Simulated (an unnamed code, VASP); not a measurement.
Two plane-wave programs on CdInS2

```xyz
4
Lattice="3.9376 0.0000 0.0000 -1.9688 3.4101 0.0000 0.0000 0.0000 6.5821" Properties=species:S:1:pos:R:3 pbc="T T T"
Cd    0.0000    0.0000    0.0000
In    0.0000    0.0000    3.2911
S     1.9688    1.1367    5.3101
S     0.0000    2.2734    1.2720
```

Alike in both runs: task single point; functional PBE; k mesh 12 × 12 × 6; occupations gaussian, width 0.15 eV; no spin polarisation.

|  | VASP | unnamed code |
| --- | --- | --- |
| version | VASP 6.6.1 | unnamed code |
| potentials or method | VASP PAW PBE potentials, release 64 (Cd, In_d, S) | scalar-relativistic, plane waves, PAW |
| plane-wave cutoff (eV) | 520 | 420 |
| valence electrons in the cell | 37 | 45 |

```csv
,VASP,unnamed code,unnamed code less VASP
gap on the k mesh at the Fermi level (eV),none,none,-
pressure (GPa),4.4,4.1,-0.28
"traceless stress, the component that is largest in VASP (GPa)",0.76,0.81,+0.051
rms of the force components (eV/Å),0.760,0.742,-0.0176
```

Atom by atom the forces differ by 0.018 eV/Å (rms over components). A gap of «none» marks a metal or a gap that the smearing closes. The functional is the same, so the differences come from potentials, cutoffs and numerics. VASP's potentials hold 37 valence electrons a cell and the unnamed code's 45, so a difference there can come from the potentials and not from the codes.

Time and hardware:

- unnamed code: 5.7 s of wall time on 2 threads of an Intel Xeon at 2.7 GHz, started by `dft run input.yaml --threads 2 --pin off --max-ram 4096MiB --backend cpu --events-out ev --progress --plain --runs-dir out`.

Each time is that of a single run on a shared host, so it is rough. A time includes anything else that the run computed. The unnamed code was a development build.
